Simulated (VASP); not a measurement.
# Ti (P6_3/mmc) in VASP: settings compared

Aim: see how the results for Ti move with the level of theory and the settings. Levels: PBE+D3(BJ), PBE+D4, revPBE+D3(BJ). Tasks: relaxation of cell and atoms, single point.

Everything below comes from runs of VASP 6.6.1. Logs are shortened: lines on timing, memory, paths and dates and some standing lists are left out, and cuts for length are marked.

**1. The cell of the first run**

The structure is hexagonal, space group P6_3/mmc (No. 194). The conventional cell has a = 2.950 Å, b = 2.950 Å, c = 4.680 Å, α = 90.00°, β = 90.00°, γ = 120.00°. Ti (site symmetry -6m2) has 12 Ti at 2.89 to 2.95 Å within 3.8 Å.

**2. Relaxation of cell and atoms, PBE+D3(BJ)**

INCAR reads:

```
SYSTEM = Ti
PREC = Accurate ; ENCUT = 500
EDIFF = 1E-7 ; ISMEAR = -1
SIGMA = 0.1 ; LREAL = .FALSE.
LASPH = .TRUE. ; NELM = 120
ALGO = Normal ; ISIF = 3
LWAVE = .FALSE. ; LCHARG = .FALSE.
GGA = PE ; IVDW = 12
IBRION = 2 ; NSW = 80
EDIFFG = -0.01 ; GGA_COMPAT = .FALSE.
NELMIN = 4
```

KPOINTS reads:

```
Automatic mesh
0
G
  11 11 6
  0 0 0
```

POSCAR reads:

```
Ti
1.0
    2.9500000000      0.0000000000      0.0000000000
   -1.4750000000      2.5547749412      0.0000000000
    0.0000000000      0.0000000000      4.6800000000
Ti
2
Direct
    0.3333333333      0.6666666667      0.2500000000
    0.6666666667      0.3333333333      0.7500000000
```

Potentials or basis: VASP PAW PBE potentials, release 64 (Ti_sv).

The run is started by

```
cat potpaw_PBE.64/Ti_sv/POTCAR > POTCAR
mpirun -np 1 vasp_std > vasp.out
```

OUTCAR:

```text
SYSTEM = Ti
   PREC = Accurate
   ENCUT = 500
   EDIFF = 1E-7
   ISMEAR = -1
   LREAL = .FALSE.
   LASPH = .TRUE.
   NELM = 120
   ISIF = 3
   GGA = PE
   IVDW = 12
   IBRION = 2
   NSW = 80
   EDIFFG = -0.01
   NELMIN = 4
 IVDW          = 12

 ion  position               nearest neighbor table
   1  0.333  0.667  0.250-   2 2.89   2 2.89   2 2.89   2 2.89   2 2.89   2 2.89
   2  0.667  0.333  0.750-   1 2.89   1 2.89   1 2.89   1 2.89   1 2.89   1 2.89

  LATTYP: Found a hexagonal cell.
 ALAT       =     2.9500000000
 C/A-ratio  =     1.5864406780

  Lattice vectors:

 A1 = (   2.9500000000,   0.0000000000,   0.0000000000)
 A2 = (  -1.4750000000,   2.5547749412,   0.0000000000)
 A3 = (   0.0000000000,   0.0000000000,   4.6800000000)

Analysis of symmetry for initial positions (statically):
=====================================================================
 Subroutine PRICEL returns:
 Original cell was already a primitive cell.

 Routine SETGRP: Setting up the symmetry group for a
 hexagonal supercell.

 Subroutine GETGRP returns: Found 24 space group operations
 (whereof 12 operations were pure point group operations)
 out of a pool of 24 trial point group operations.

The static configuration has the point symmetry D_3d.
 The point group associated with its full space group is D_6h.

Analysis of symmetry for dynamics (positions and initial velocities):
=====================================================================
 Subroutine PRICEL returns:
 Original cell was already a primitive cell.

 Routine SETGRP: Setting up the symmetry group for a
 hexagonal supercell.

 Subroutine GETGRP returns: Found 24 space group operations
 (whereof 12 operations were pure point group operations)
 out of a pool of 24 trial point group operations.

The dynamic configuration has the point symmetry D_3d.
 The point group associated with its full space group is D_6h.

 Subroutine INISYM returns: Found 24 space group operations
 (whereof 12 operations are pure point group operations),
 and found     1 'primitive' translations

----------------------------------------------------------------------------------------

                                     Primitive cell

  volume of cell :      35.2712

  direct lattice vectors                    reciprocal lattice vectors
     2.950000000  0.000000000  0.000000000     0.338983051  0.195711956  0.000000000
    -1.475000000  2.554774941  0.000000000     0.000000000  0.391423911  0.000000000
     0.000000000  0.000000000  4.680000000     0.000000000  0.000000000  0.213675214

  length of vectors
     2.950000000  2.950000000  4.680000000     0.391423911  0.391423911  0.213675214

  position of ions in fractional coordinates (direct lattice)
     0.333333333  0.666666667  0.250000000
     0.666666667  0.333333333  0.750000000

  ion indices of the primitive-cell ions
   primitive index   ion index
                 1           1
                 2           2

----------------------------------------------------------------------------------------

 KPOINTS: Automatic mesh

Automatic generation of k-mesh.
 Grid dimensions read from file:
 generate k-points for:   11   11    6

 Generating k-lattice:

  Cartesian coordinates                     Fractional coordinates (reciprocal lattice)
     0.030816641  0.017791996  0.000000000     0.090909091 -0.000000000  0.000000000
     0.000000000  0.035583992  0.000000000     0.000000000  0.090909091  0.000000000
     0.000000000  0.000000000  0.035612536     0.000000000  0.000000000  0.166666667

  Length of vectors
     0.035583992  0.035583992  0.035612536

  Shift w.r.t. Gamma in fractional coordinates (k-lattice)
     0.000000000  0.000000000  0.000000000

 Subroutine IBZKPT returns following result:
 ===========================================

 Found     64 irreducible k-points:

 Following reciprocal coordinates:
            Coordinates               Weight
  0.000000  0.000000  0.000000      1.000000
  0.090909  0.000000  0.000000      6.000000
  0.181818 -0.000000  0.000000      6.000000
  0.272727  0.000000  0.000000      6.000000
  0.363636  0.000000  0.000000      6.000000
  0.454545  0.000000  0.000000      6.000000
[... 16 lines left out ...]
  0.090909  0.090909  0.166667     12.000000
  0.181818  0.090909  0.166667     24.000000
 [... further k-points ...]
   k-points           NKPTS =     64   k-points in BZ     NKDIM =     64   number of bands    NBANDS=     16
   number of dos      NEDOS =    301   number of ions     NIONS =      2
   total plane-waves  NPLWV =  20736
   dimension x,y,z NGX =    24 NGY =   24 NGZ =   36
   dimension x,y,z NGXF=    48 NGYF=   48 NGZF=   72
   ions per type =               2
   NGX,Y,Z   is equivalent  to a cutoff of  13.53, 13.53, 12.79 a.u.
   NGXF,Y,Z  is equivalent  to a cutoff of  27.05, 27.05, 25.58 a.u.
 SYSTEM =  Ti
   PREC   = accura    normal or accurate (medium, high low for compatibility)
   ISTART =      0    job   : 0-new  1-cont  2-samecut
   ICHARG =      2    charge: 1-file 2-atom 10-const
   ISPIN  =      1    spin polarized calculation?
   LNONCOLLINEAR =      F non collinear calculations
   LSORBIT =      F    spin-orbit coupling
   LASPH  =      T    aspherical Exc in radial PAW
   ENCUT  =  500.0 eV  36.75 Ry    6.06 a.u.   5.38  5.38  8.53*2*pi/ulx,y,z
   NELM   =    120;   NELMIN=  4; NELMDL= -5     # of ELM steps
   EDIFF  = 0.1E-06   stopping-criterion for ELM
   LREAL  =      F    real-space projection
   EDIFFG = -.1E-01   stopping-criterion for IOM
   NSW    =     80    number of steps for IOM
   IBRION =      2    ionic relax: 0-MD 1-quasi-New 2-CG
   NFREE  =      1    steps in history (QN), initial steepest desc. (CG)
   ISIF   =      3    stress and relaxation
   ISYM   =      2    0-nonsym 1-usesym 2-fastsym
   POTIM  = 0.5000    time-step for ionic-motion
   TEBEG  =    0.0;   TEEND  =   0.0 temperature during run
   PSTRESS=    0.0 pullay stress
   NELECT =      24.0000    total number of electrons
   NUPDOWN=      -1.0000    fix difference up-down
   EMIN   =  10.00;   EMAX   =-10.00  energy-range for DOS
   EFERMI =   0.00;   METHOD = LEGACY
   ISMEAR =    -1;   SIGMA  =   0.10  broadening in eV -4-tet -1-fermi 0-gaus
   EFERMI_NEDOS =   21; number of points for ismear=-14 and -15
   IALGO  =     38    algorithm
   IMIX   =      4    mixing-type and parameters
     AMIX     =   0.40;   BMIX     =  1.00
     AMIX_MAG =   1.60;   BMIX_MAG =  1.00
  volume/ion in A,a.u.               =      17.64       119.01
  Fermi-wavevector in a.u.,A,eV,Ry     =   1.439920  2.721055 28.209912  2.073370
  Thomas-Fermi vector in A             =   2.558722
   LORBIT       =      0    0 simple, 1 ext, 2 COOP (PROOUT), +10 PAW based schemes
   GGA     = PE    functional components
   LHFCALC =     F    Hartree Fock is set to
   AEXX    =    0.0000 exact exchange contribution
   IVDW    =    12    specifies the selected vdW correction
   LEPSILON=     F    determine dielectric tensor
   LRPA    =     F    only Hartree local field effects (RPA)
 conjugate gradient relaxation of ions
 non-spin polarized calculation
  energy-cutoff  :      500.00
  volume of cell :       35.27
 maximum number of plane-waves:       929
 NGX is ok and might be reduce to    24

--------------------------------------- Ionic step        1  -------------------------------------------

 number of electron      24.0000002 magnetization

 Free energy of the ion-electron system (eV)
  ---------------------------------------------------
  ext. energy  EPLUGINS =         0.00000000
  ---------------------------------------------------
  free energy    TOTEN  =       -15.70512176 eV

  energy without entropy =      -15.62542435  energy(sigma->0) =      -15.66527305

------------------------ aborting loop because EDIFF is reached ----------------------------------------

 Edisp (eV)   -1.18418

 E8    (eV) :    -0.5617

  FORCE on cell =-STRESS in cart. coord.  units (eV):
  Direction    XX          YY          ZZ          XY          YZ          ZX
  --------------------------------------------------------------------------------------
  -------------------------------------------------------------------------------------
  Total      -1.57938    -1.57938    -1.63819    -0.00000    -0.00000     0.00000
  in kB     -71.74238   -71.74238   -74.41402    -0.00000    -0.00000     0.00000
  external pressure =      -72.63 kB  Pullay stress =        0.00 kB
[... 61 lines left out ...]
  energy  without entropy=      -16.8430636125  energy(sigma->0) =      -16.87820716

--------------------------------------- Ionic step        3  -------------------------------------------

 number of electron      24.0000001 magnetization

 Free energy of the ion-electron system (eV)
  ---------------------------------------------------
  ext. energy  EPLUGINS =         0.00000000
  ---------------------------------------------------
  free energy    TOTEN  =       -15.67366238 eV

  energy without entropy =      -15.59954753  energy(sigma->0) =      -15.63660496

 E-fermi :   8.8862     XC(G=0): -11.7468

 val. band max:        8.8484472522   @ k =   0.3636   0.1818   0.3333
 cond. band min:       8.8998196081   @ k =   0.3636   0.2727   0.3333
 fundamental gap:      0.0513723560
 Fermi energy:         8.8861971000

 k-point     1 :       0.0000    0.0000    0.0000
  band No.  band energies     occupation
      1     -47.8634      2.00000
      2     -47.6949      2.00000
      3     -24.5081      2.00000
      4     -23.7624      2.00000
      5     -23.7624      2.00000
      6     -23.6708      2.00000
[... 8 lines left out ...]
     15      10.2454      0.00000
     16      10.2454      0.00000
[... 420 lines left out ...]
  band No.  band energies     occupation
      1     -47.7932      2.00000
      2     -47.6820      2.00000
      3     -24.3482      2.00000
      4     -23.9905      2.00000
      5     -23.9546      2.00000
      6     -23.8358      2.00000
[... 8 lines left out ...]
     15      10.0978      0.00001
     16      10.7844      0.00000

 [... further k-points ...]

------------------------ aborting loop because EDIFF is reached ----------------------------------------

 Edisp (eV)   -1.27107

 E8    (eV) :    -0.6036

  FORCE on cell =-STRESS in cart. coord.  units (eV):
  Direction    XX          YY          ZZ          XY          YZ          ZX
  --------------------------------------------------------------------------------------
  -------------------------------------------------------------------------------------
  Total      -0.00601    -0.00601    -0.01286     0.00000     0.00000     0.00000
  in kB      -0.29193    -0.29193    -0.62512     0.00000     0.00000     0.00000
  external pressure =       -0.40 kB  Pullay stress =        0.00 kB
[... 17 lines left out ...]
  FREE ENERGIE OF THE ION-ELECTRON SYSTEM (eV)
  ---------------------------------------------------
  free  energy   TOTEN  =       -16.9447321218 eV

  energy  without entropy=      -16.8706172746  energy(sigma->0) =      -16.90767470

 reached required accuracy - stopping structural energy minimisation
```

Wall time 2.3 min (1 thread of Intel Xeon 8481C, shared host); peak memory 0.18 GiB.

Results:

```yaml
Free_energy: -16.9447 eV
Relaxed_volume: 16.48 Å³/atom
Relaxed_cell: a = 2.885 Å, b = 2.885 Å, c = 4.573 Å, α = 90.00°, β = 90.00°, γ = 120.00°
Space_group_after_relaxing_to_0.1_Å: P6_3/mmc (No. 194)
Energy_gained_by_relaxing: 27.7 meV/atom
Ionic_steps: 3
Pressure_after_relaxing: 0.0 GPa
Band_gap_on_the_k_mesh: zero (bands 12 and 13 overlap by 1.01 eV)
Dispersion_energy_per_atom: -0.636 eV
```

Step by step:
| step | energy change (eV) | largest force (eV/Å) | pressure (GPa) | volume (Å³) |
| --- | --- | --- | --- | --- |
| 1 | 0.0000 | 0.0000 | -7.26 | 35.27 |
| 2 | -0.0240 | 0.0000 | 6.50 | 31.35 |
| 3 | -0.0554 | 0.0000 | -0.04 | 32.96 |

Final structure:
```
Ti
1.0
     2.88488    0.00000    0.00000
    -1.44244    2.49838    0.00000
     0.00000    0.00000    4.57284
Ti
2
Direct
  0.33333 0.66667 0.25000
  0.66667 0.33333 0.75000
```

Levels at points of the mesh, in eV from the Fermi level:
```csv
k point,band 10,band 11,band 12,band 13,band 14,band 15
"(0.00, 0.00, 0.00)",-2.80,0.82,0.82,0.93,0.95,1.36
"(0.00, 0.00, 0.50)",-4.39,0.10,0.10,0.72,0.72,0.72
```

**3. Relaxation of cell and atoms, PBE+D4**

INCAR reads:

```
PREC = Accurate
ENCUT = 500
EDIFF = 1E-7
ISMEAR = -1
SIGMA = 0.1
LREAL = F
LASPH = T
NELM = 120
ALGO = Normal
ISIF = 3
LWAVE = F
LCHARG = F
GGA = PE
IVDW = 13
IBRION = 2
NSW = 80
EDIFFG = -0.01
GGA_COMPAT = F
NELMIN = 4
```

KPOINTS reads:

```
Automatic mesh
0
Gamma
  11 11 6
```

POSCAR is that of step 2.

Potentials or basis: VASP PAW PBE potentials, release 64 (Ti_sv).

The run is started by

```
cat potpaw_PBE.64/Ti_sv/POTCAR > POTCAR
mpirun -np 1 vasp_std > vasp.out
```

OUTCAR:

```text
PREC = Accurate
   ENCUT = 500
   EDIFF = 1E-7
   ISMEAR = -1
   LREAL = F
   LASPH = T
   NELM = 120
   ISIF = 3
   GGA = PE
   IVDW = 13
   IBRION = 2
   NSW = 80
   EDIFFG = -0.01
   NELMIN = 4

 ion  position               nearest neighbor table
   1  0.333  0.667  0.250-   2 2.89   2 2.89   2 2.89   2 2.89   2 2.89   2 2.89
   2  0.667  0.333  0.750-   1 2.89   1 2.89   1 2.89   1 2.89   1 2.89   1 2.89

  LATTYP: Found a hexagonal cell.
 ALAT       =     2.9500000000
 C/A-ratio  =     1.5864406780

  Lattice vectors:

 A1 = (   2.9500000000,   0.0000000000,   0.0000000000)
 A2 = (  -1.4750000000,   2.5547749412,   0.0000000000)
 A3 = (   0.0000000000,   0.0000000000,   4.6800000000)

Analysis of symmetry for initial positions (statically):
=====================================================================
 Subroutine PRICEL returns:
 Original cell was already a primitive cell.
[... 251 lines left out ...]
--------------------------------------- Ionic step        3  -------------------------------------------

 number of electron      23.9999999 magnetization

 Free energy of the ion-electron system (eV)
  ---------------------------------------------------
  ext. energy  EPLUGINS =         0.00000000
  ---------------------------------------------------
  free energy    TOTEN  =       -15.70456570 eV

  energy without entropy =      -15.62757860  energy(sigma->0) =      -15.66607215

 E-fermi :   8.4936     XC(G=0): -11.5751

 val. band max:        8.4890283064   @ k =   0.3636   0.2727   0.3333
 cond. band min:       8.5234692425   @ k =   0.0000   0.0000   0.3333
 fundamental gap:      0.0344409361
 Fermi energy:         8.4935821157

 k-point     1 :       0.0000    0.0000    0.0000
  band No.  band energies     occupation
      1     -48.3131      2.00000
      2     -48.1674      2.00000
      3     -24.9140      2.00000
      4     -24.2466      2.00000
      5     -24.2466      2.00000
      6     -24.1680      2.00000
[... 433 lines left out ...]
      3     -24.7714      2.00000
      4     -24.4486      2.00000
      5     -24.4171      2.00000
      6     -24.3122      2.00000
[... 8 lines left out ...]
     15       9.6621      0.00002
     16      10.3203      0.00000

 [... further k-points ...]

------------------------ aborting loop because EDIFF is reached ----------------------------------------

  DFT-D4 for vdW energy calculation

  Edisp (eV):   -0.41002
[... 25 lines left out ...]
  FREE ENERGIE OF THE ION-ELECTRON SYSTEM (eV)
  ---------------------------------------------------
  free  energy   TOTEN  =       -16.1145844956 eV

  energy  without entropy=      -16.0375974003  energy(sigma->0) =      -16.07609095

 reached required accuracy - stopping structural energy minimisation
```

OSZICAR:

```text
N       E                     dE             d eps       ncg     rms          rms(c)
DAV:   1     0.241347598638E+03    0.24135E+03   -0.13321E+04  2056   0.182E+03
DAV:   2     0.101626348531E+02   -0.23118E+03   -0.22992E+03  2120   0.483E+02
DAV:   3    -0.165811484151E+02   -0.26744E+02   -0.26463E+02  4032   0.135E+02
[... 37 lines left out ...]
DAV:   8    -0.157045671430E+02   -0.13192E-04   -0.47111E-05  3184   0.395E-02    0.541E-03
DAV:   9    -0.157045664321E+02    0.71094E-06   -0.13796E-06  2352   0.115E-02    0.104E-03
DAV:  10    -0.157045659349E+02    0.49716E-06   -0.39410E-07  2200   0.420E-03    0.277E-04
DAV:  11    -0.157045657596E+02    0.17529E-06   -0.47734E-08  1192   0.219E-03    0.557E-04
DAV:  12    -0.157045656960E+02    0.63636E-07   -0.18586E-08  1128   0.145E-03
   3 F= -.16114584E+02 E0= -.16076091E+02  d E =-.121811E-01
```

CONTCAR:

```text
Ti
   1.00000000000000
     2.9196716664181683    0.0000000000000000    0.0000000000000000
    -1.4598358332090842    2.5285098338625773    0.0000000000000000
     0.0000000000000000   -0.0000000000000000    4.6281909195478752
  Ti
     2
Direct
     0.3333333332999970    0.6666666667000030    0.2500000000000000
     0.6666666667000030    0.3333333332999970    0.7500000000000000

  0.00000000E+00  0.00000000E+00  0.00000000E+00
  0.00000000E+00  0.00000000E+00  0.00000000E+00
```

Run time: 78 s. Hardware: 1 thread of Intel Xeon 8481C, shared host; peak memory 0.18 GiB.

Results:

```
Free energy                           : -16.1146 eV
Relaxed volume                        : 17.08 Å³/atom
Relaxed cell                          : a = 2.920 Å, b = 2.920 Å, c = 4.628 Å, α = 90.00°, β = 90.00°, γ = 120.00°
Space group after relaxing (to 0.1 Å) : P6_3/mmc (No. 194)
Energy gained by relaxing             : 6.1 meV/atom
Ionic steps                           : 3
Pressure after relaxing               : 0.0 GPa
Band gap on the k mesh                : zero (bands 12 and 13 overlap by 1.01 eV)
Dispersion energy per atom            : -0.205 eV
```

Step by step:
```
step  energy change (eV)  largest force (eV/Å)  pressure (GPa)  volume (Å³)
   1              0.0000                0.0000           -3.44        35.27
   2             -0.0054                0.0000            2.78        33.37
   3             -0.0122                0.0000           -0.01        34.17
```

Final structure:
```
Ti
1.0
     2.91967    0.00000    0.00000
    -1.45984    2.52851    0.00000
     0.00000    0.00000    4.62819
Ti
2
Cartesian
  0.0000 1.6857 1.1570
  1.4598 0.8428 3.4711
```

(Part 1 of 2 ends here.)

The gap in the log of VASP goes by the Fermi energy; the results here count the filled bands.